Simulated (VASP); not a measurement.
# CrCuO2 (R-3m) in VASP: further runs

The runs below take CrCuO2 through single point, with PBE.

Program: VASP 6.6.1. These are calculated values, not measurements. Logs are shortened: lines on timing, memory, paths and dates and some standing lists are left out, and cuts for length are marked.

### Step 1. The cell of the first run

The structure is trigonal, space group R-3m (No. 166). Conventional cell: a = 2.677 Å, b = 2.677 Å, c = 18.319 Å, α = 90.00°, β = 90.00°, γ = 120.00°. Cr (site symmetry -3m) has 6 O at 1.95 Å and 6 Cr at 2.68 Å within 2.7 Å. Within 2.5 Å of Cu (site symmetry -3m) lie 2 O at 1.87 Å. Within 2.5 Å of O (site symmetry 3m) lie 1 Cu at 1.87 Å and 3 Cr at 1.95 Å.

### Step 2. Single point, PBE (9.47 Å³/atom)

File INCAR:

```
SYSTEM = CrCuO2
ALGO = Normal ; EDIFF = 1E-6
ENCUT = 600 ; GGA = PE
GGA_COMPAT = .FALSE. ; ISIF = 2
ISMEAR = 0 ; LASPH = .TRUE.
LCHARG = .FALSE. ; LREAL = .FALSE.
LWAVE = .FALSE. ; NBANDS = 26
NELM = 120 ; PREC = Accurate
SIGMA = 0.05
```

File KPOINTS:

```
k-points
0
G
  14 14 14
  0 0 0
```

File POSCAR:

```
CrCuO2
1.0
    1.3384417532      0.7727497065      6.1062744681
   -1.3384417532      0.7727497065      6.1062744681
    0.0000000000     -1.5454994130      6.1062744681
Cr Cu O
1 1 2
Direct
    0.5000000000      0.5000000000      0.5000000000
    0.0000000000      0.0000000000      0.0000000000
    0.1019991560      0.1019991560      0.1019991560
    0.8980008440      0.8980008440      0.8980008440
```

Potentials or basis: VASP PAW PBE potentials, release 64 (Cr_pv, Cu, O).

Launch:

```bash
> cat potpaw_PBE.64/Cr_pv/POTCAR potpaw_PBE.64/Cu/POTCAR potpaw_PBE.64/O/POTCAR > POTCAR
> mpirun -np 1 vasp_std > vasp.out
```

OUTCAR:

```text
SYSTEM = CrCuO2
   EDIFF = 1E-6
   ENCUT = 600
   GGA = PE
   ISIF = 2
   ISMEAR = 0
   LASPH = .TRUE.
   LREAL = .FALSE.
   NELM = 120
   PREC = Accurate

 ion  position               nearest neighbor table
   1  0.500  0.500  0.500-   3 1.95   4 1.95   3 1.95   3 1.95   4 1.95   4 1.95
   2  0.000  0.000  0.000-   3 1.87   4 1.87
   3  0.102  0.102  0.102-   2 1.87   1 1.95   1 1.95   1 1.95
   4  0.898  0.898  0.898-   2 1.87   1 1.95   1 1.95   1 1.95

  LATTYP: Found a trigonal (rhomboedric) cell.
 ALAT       =     6.2988218196
 COS(alpha) =     0.9096953110

  Lattice vectors:

 A1 = (   1.3384417532,   0.7727497065,   6.1062744681)
 A2 = (  -1.3384417532,   0.7727497065,   6.1062744681)
 A3 = (   0.0000000000,  -1.5454994130,   6.1062744681)

Analysis of symmetry for initial positions (statically):
=====================================================================
 Subroutine PRICEL returns:
 Original cell was already a primitive cell.

 Routine SETGRP: Setting up the symmetry group for a
 trigonal (rhombohedral) supercell.

 Subroutine GETGRP returns: Found 12 space group operations
 (whereof 12 operations were pure point group operations)
 out of a pool of 12 trial point group operations.

The static configuration has the point symmetry D_3d.

Analysis of symmetry for dynamics (positions and initial velocities):
=====================================================================
 Subroutine PRICEL returns:
 Original cell was already a primitive cell.

 Routine SETGRP: Setting up the symmetry group for a
 trigonal (rhombohedral) supercell.

 Subroutine GETGRP returns: Found 12 space group operations
 (whereof 12 operations were pure point group operations)
 out of a pool of 12 trial point group operations.

The dynamic configuration has the point symmetry D_3d.

 Subroutine INISYM returns: Found 12 space group operations
 (whereof 12 operations are pure point group operations),
 and found     1 'primitive' translations

----------------------------------------------------------------------------------------

                                     Primitive cell

  volume of cell :      37.8936

  direct lattice vectors                    reciprocal lattice vectors
     1.338441753  0.772749706  6.106274468     0.373568741  0.215680013  0.054588659
[... 81 lines left out ...]
   PREC   = accura    normal or accurate (medium, high low for compatibility)
   ISTART =      0    job   : 0-new  1-cont  2-samecut
   ICHARG =      2    charge: 1-file 2-atom 10-const
   ISPIN  =      1    spin polarized calculation?
   LNONCOLLINEAR =      F non collinear calculations
   LSORBIT =      F    spin-orbit coupling
   LASPH  =      T    aspherical Exc in radial PAW
   ENCUT  =  600.0 eV  44.10 Ry    6.64 a.u.  12.58 12.58 12.58*2*pi/ulx,y,z
   NELM   =    120;   NELMIN=  2; NELMDL= -5     # of ELM steps
   EDIFF  = 0.1E-05   stopping-criterion for ELM
   LREAL  =      F    real-space projection
   EDIFFG = 0.1E-04   stopping-criterion for IOM
   NSW    =      0    number of steps for IOM
   IBRION =     -1    ionic relax: 0-MD 1-quasi-New 2-CG
   NFREE  =      0    steps in history (QN), initial steepest desc. (CG)
   ISIF   =      2    stress and relaxation
   ISYM   =      2    0-nonsym 1-usesym 2-fastsym
   POTIM  = 0.5000    time-step for ionic-motion
   TEBEG  =    0.0;   TEEND  =   0.0 temperature during run
   PSTRESS=    0.0 pullay stress
   NELECT =      35.0000    total number of electrons
   NUPDOWN=      -1.0000    fix difference up-down
   EMIN   =  10.00;   EMAX   =-10.00  energy-range for DOS
   EFERMI =   0.00;   METHOD = LEGACY
   ISMEAR =     0;   SIGMA  =   0.05  broadening in eV -4-tet -1-fermi 0-gaus
   EFERMI_NEDOS =   21; number of points for ismear=-14 and -15
   IALGO  =     38    algorithm
   IMIX   =      4    mixing-type and parameters
     AMIX     =   0.40;   BMIX     =  1.00
     AMIX_MAG =   1.60;   BMIX_MAG =  1.00
  volume/ion in A,a.u.               =       9.47        63.93
  Fermi-wavevector in a.u.,A,eV,Ry     =   1.594320  3.012828 34.584062  2.541857
  Thomas-Fermi vector in A             =   2.692413
   LORBIT       =      0    0 simple, 1 ext, 2 COOP (PROOUT), +10 PAW based schemes
   GGA     = PE    functional components
   LHFCALC =     F    Hartree Fock is set to
   AEXX    =    0.0000 exact exchange contribution
   IVDW    =     0    specifies the selected vdW correction
   LEPSILON=     F    determine dielectric tensor
   LRPA    =     F    only Hartree local field effects (RPA)
 non-spin polarized calculation
 Gauss-broadening in eV      SIGMA  =   0.05
  energy-cutoff  :      600.00
  volume of cell :       37.89
 maximum number of plane-waves:      1296
   NGX = 25   NGY = 25   NGZ = 25

 number of electron      35.0000007 magnetization

 Free energy of the ion-electron system (eV)
  ---------------------------------------------------
  ext. energy  EPLUGINS =         0.00000000
  ---------------------------------------------------
  free energy    TOTEN  =       -27.93552923 eV

  energy without entropy =      -27.93183363  energy(sigma->0) =      -27.93368143

 E-fermi :   7.8669     XC(G=0): -12.5492

 val. band max:        7.8643076532   @ k =  -0.1429   0.0714  -0.0000
 cond. band min:       7.8694999764   @ k =  -0.2143   0.4286   0.0714
 fundamental gap:      0.0051923233
 Fermi energy:         7.8669156088

 k-point     1 :       0.0000    0.0000    0.0000
  band No.  band energies     occupation
      1     -36.1108      2.00000
      2     -35.9787      2.00000
      3     -35.9787      2.00000
      4     -13.2719      2.00000
      5     -12.0489      2.00000
      6      -1.4429      2.00000
[... 685 lines left out ...]
     25      18.2403      0.00000
     26      21.1474      0.00000

 [... further k-points ...]
[... 5 lines left out ...]
  --------------------------------------------------------------------------------------
  -------------------------------------------------------------------------------------
  Total        1.8885747      1.8885747      2.0233972      0.0000000     -0.0000000      0.0000000
  in kB       79.8507240     79.8507240     85.5511460      0.0000000     -0.0000000      0.0000000
  external PRESSURE =      81.7508646 kB  Pullay stress =       0.0000000 kB

 VOLUME and BASIS-vectors are now :
 -----------------------------------------------------------------------------
  energy-cutoff  :      600.00
  volume of cell :       37.89
      direct lattice vectors                 reciprocal lattice vectors
     1.338441753  0.772749706  6.106274468     0.373568741  0.215680013  0.054588659
    -1.338441753  0.772749706  6.106274468    -0.373568741  0.215680013  0.054588659
     0.000000000 -1.545499413  6.106274468     0.000000000 -0.431360026  0.054588659

 POSITION                                       TOTAL-FORCE (eV/Angst)
 -----------------------------------------------------------------------------------
      0.00000      0.00000      9.15941         0.000000     -0.000000      0.000000
      0.00000      0.00000      0.00000        -0.000000      0.000000     -0.000000
      0.00000      0.00000      1.86850        -0.000000     -0.000000     -0.006246
      0.00000      0.00000     16.45032        -0.000000      0.000000      0.006246
 -----------------------------------------------------------------------------------
    total drift:                               -0.000000     -0.000000      0.000000

  FREE ENERGIE OF THE ION-ELECTRON SYSTEM (eV)
  ---------------------------------------------------
  free  energy   TOTEN  =       -27.9355292320 eV

  energy  without entropy=      -27.9318336316  energy(sigma->0) =      -27.93368143
```

It took 12 min on 1 thread of Intel Xeon 6975P-C (Granite Rapids), shared host; peak memory 0.6 GiB.

What came out:

```
Free energy            : -27.9355 eV
Pressure               : 8.2 GPa
Largest force          : 0.006 eV/Å
Band gap on the k mesh : zero (an odd number of electrons rules out a gap without spin polarisation)
```

Forces on the atoms (eV/Å):
```
Cr   0.000  0.000  0.000
Cu   0.000  0.000  0.000
O    0.000  0.000 -0.006
O    0.000  0.000  0.006
```

Levels at points of the mesh, in eV from the Fermi level:
| k point | band 15 | band 16 | band 17 | band 18 | band 19 | band 20 |
| --- | --- | --- | --- | --- | --- | --- |
| (0.00, 0.00, 0.00) | -2.27 | -2.27 | -1.62 | -0.60 | -0.60 | 2.21 |
| (0.50, 0.00, 0.00) | -1.87 | -1.83 | -0.90 | 0.75 | 1.01 | 2.18 |
| (0.50, 0.50, 0.00) | -2.05 | -1.83 | -0.72 | 0.75 | 1.25 | 2.17 |
| (0.50, 0.50, 0.50) | -1.54 | -1.54 | -0.63 | -0.63 | -0.53 | 2.34 |

Caveat: the cell stands under pressure; an odd number of electrons without spin polarisation forces a metal; a magnetic or distorted state may lie lower; the run has no spin polarisation; semilocal functionals often make such compounds metallic where correlation or magnetic order opens a gap, which also shifts bond lengths. With open d or f shells a metallic result of PBE can be an artefact of self-interaction; +U or a hybrid may open a gap.

### Step 3. Single point, PBE (9.67 Å³/atom)

This run uses another cell than the first one, of 9.67 Å³/atom.

File INCAR:

```
PREC     = Accurate       # precision mode
ENCUT    = 600            # plane-wave cutoff, eV
EDIFF    = 1E-6           # SCF threshold, eV
ISMEAR   = 0              # smearing method
SIGMA    = 0.05           # smearing width, eV
LREAL    = F              # projectors in reciprocal space
LASPH    = T              # aspherical terms in the spheres
NELM     = 120            # most SCF steps
ALGO     = Normal         # electronic algorithm
ISIF     = 2              # what is computed and relaxed
LWAVE    = F              # write WAVECAR
LCHARG   = F              # write CHGCAR
GGA      = PE             # functional
NBANDS   = 26             # bands
GGA_COMPAT= F
```

File KPOINTS:

```
Automatic mesh
0
Gamma
  14 14 14
```

File POSCAR:

```
CrCuO2
1.0
    1.3508548877      0.7799164331      6.1194546295
   -1.3508548877      0.7799164331      6.1194546295
    0.0000000000     -1.5598328662      6.1194546295
Cr Cu O
1 1 2
Direct
    0.5000000000      0.5000000000      0.5000000000
    0.0000000000      0.0000000000      0.0000000000
    0.1023814870      0.1023814870      0.1023814870
    0.8976185130      0.8976185130      0.8976185130
```

Potentials or basis: VASP PAW PBE potentials, release 64 (Cr_pv, Cu, O).

Launch:

```bash
> cat potpaw_PBE.64/Cr_pv/POTCAR potpaw_PBE.64/Cu/POTCAR potpaw_PBE.64/O/POTCAR > POTCAR
> mpirun -np 1 vasp_std > vasp.out
```

OUTCAR:

```text
PREC = Accurate
   ENCUT = 600
   EDIFF = 1E-6
   ISMEAR = 0
   LREAL = F
   LASPH = T
   NELM = 120
   ISIF = 2
   GGA = PE

 ion  position               nearest neighbor table
   1  0.500  0.500  0.500-   3 1.96   3 1.96   4 1.96   4 1.96   3 1.96   4 1.96
   2  0.000  0.000  0.000-   3 1.88   4 1.88
   3  0.102  0.102  0.102-   2 1.88   1 1.96   1 1.96   1 1.96
   4  0.898  0.898  0.898-   2 1.88   1 1.96   1 1.96   1 1.96

  LATTYP: Found a trigonal (rhomboedric) cell.
 ALAT       =     6.3151249816
[... 886 lines left out ...]
     25      17.8495      0.00000
     26      20.6951      0.00000

 [... further k-points ...]
[... 5 lines left out ...]
  --------------------------------------------------------------------------------------
  -------------------------------------------------------------------------------------
  Total        0.9644077      0.9644077      1.0924919      0.0000000      0.0000000      0.0000000
  in kB       39.9439050     39.9439050     45.2489043      0.0000000      0.0000000      0.0000000
  external PRESSURE =      41.7122381 kB  Pullay stress =       0.0000000 kB

 VOLUME and BASIS-vectors are now :
 -----------------------------------------------------------------------------
  energy-cutoff  :      600.00
  volume of cell :       38.68
      direct lattice vectors                 reciprocal lattice vectors
     1.350854888  0.779916433  6.119454629     0.370135982  0.213698109  0.054471085
    -1.350854888  0.779916433  6.119454629    -0.370135982  0.213698109  0.054471085
     0.000000000 -1.559832866  6.119454629     0.000000000 -0.427396217  0.054471085

 POSITION                                       TOTAL-FORCE (eV/Angst)
 -----------------------------------------------------------------------------------
      0.00000      0.00000      9.17918        -0.000000      0.000000      0.000000
      0.00000      0.00000      0.00000         0.000000     -0.000000      0.000000
      0.00000      0.00000      1.87956         0.000000     -0.000000     -0.004438
      0.00000      0.00000     16.47881         0.000000      0.000000      0.004438
 -----------------------------------------------------------------------------------
    total drift:                               -0.000000     -0.000000      0.000000

  FREE ENERGIE OF THE ION-ELECTRON SYSTEM (eV)
  ---------------------------------------------------
  free  energy   TOTEN  =       -27.9669711302 eV

  energy  without entropy=      -27.9631899266  energy(sigma->0) =      -27.96508053
```

stdout:

```text
POSCAR found type information on POSCAR CrCuO
 POSCAR found :  3 types and       4 ions
 scaLAPACK will be used
 LDA part: xc-table for (Slater+PW92), standard interpolation
 POSCAR, INCAR and KPOINTS ok, starting setup
 FFT: planning ... GRIDC
 FFT: planning ... GRID_SOFT
 FFT: planning ... GRID
 WAVECAR not read
 entering main loop
```

Wall time 11 min (1 thread of Intel Xeon 6975P-C (Granite Rapids), shared host); peak memory 0.61 GiB.

Results:

| Item | Value |
| --- | --- |
| Free energy | -27.9670 eV |
| Pressure | 4.2 GPa |
| Largest force | 0.004 eV/Å |
| Band gap on the k mesh | zero (an odd number of electrons rules out a gap without spin polarisation) |

Forces in eV/Å, atoms in the order of the input:
```
Cr   0.000  0.000  0.000
Cu   0.000  0.000  0.000
O    0.000  0.000 -0.004
O    0.000  0.000  0.004
```

Levels at points of the mesh, in eV from the Fermi level:
```tsv
k point	band 15	band 16	band 17	band 18	band 19	band 20
(0.00, 0.00, 0.00)	-2.23	-2.23	-1.53	-0.59	-0.59	2.12
(0.50, 0.00, 0.00)	-1.80	-1.77	-0.91	0.69	0.98	2.16
(0.50, 0.50, 0.00)	-1.98	-1.80	-0.70	0.69	1.17	2.19
(0.50, 0.50, 0.50)	-1.54	-1.54	-0.62	-0.62	-0.44	2.32
```

Caveat: the cell stands under pressure; an odd number of electrons without spin polarisation forces a metal; a magnetic or distorted state may lie lower; the run has no spin polarisation; semilocal functionals often make such compounds metallic where correlation or magnetic order opens a gap, which also shifts bond lengths. Spin polarisation is off, so any magnetic state and its effect on volume and gap are missing.
